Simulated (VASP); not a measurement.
Set up this calculation in VASP 6.6.1, as the native input.

```yaml
Task: single point
Functional: LDA
Potentials_or_basis: VASP PAW LDA potentials, release 64 (In_d, P)
Cutoff: 500 eV
k_mesh: 10 × 10 × 10
Occupations: gaussian, width 0.02 eV
Spin: no spin polarisation
Dipole_correction: no
Further_INCAR_settings: ALGO = Normal; EDIFF = 1e-06; NBANDS = 16
```

The structure of InP lies in POSCAR:

```
InP
1.0
    0.0000000000      2.9134982473      2.9134982473
    2.9134982473      0.0000000000      2.9134982473
    2.9134982473      2.9134982473      0.0000000000
In P
1 1
Direct
    0.0000000000      0.0000000000      0.0000000000
    0.7500000000      0.7500000000      0.7500000000
```

These files were run (other wordings do the same):

INCAR

```
PREC     = Accurate       # precision mode
ENCUT    = 500            # plane-wave cutoff, eV
EDIFF    = 1E-6           # SCF threshold, eV
ISMEAR   = 0              # smearing method
SIGMA    = 0.02           # smearing width, eV
LREAL    = F              # projectors in reciprocal space
LASPH    = T              # aspherical terms in the spheres
NELM     = 120            # most SCF steps
ALGO     = Normal         # electronic algorithm
ISIF     = 2              # what is computed and relaxed
LWAVE    = F              # write WAVECAR
LCHARG   = F              # write CHGCAR
NBANDS   = 16             # bands
GGA_COMPAT= F
```

KPOINTS

```
Automatic mesh
0
Gamma
  10 10 10
```

Potentials or basis: VASP PAW LDA potentials, release 64 (In_d, P).

The run is started by

```sh
$ cat potpaw_LDA.64/In_d/POTCAR potpaw_LDA.64/P/POTCAR > POTCAR
$ mpirun -np 1 vasp_std > vasp.out
```

Results of the run:

```yaml
Pressure: 0.0 GPa
Band_gap_on_the_k_mesh: 0.61 eV
```

Caveat: semilocal functionals underestimate gaps, and a narrow one can read as zero; spin-orbit coupling is left out, which moves the levels of the heavy elements.

Wall time 31 s on 1 thread of Intel Xeon 8481C (shared host), peak memory 0.17 GiB.
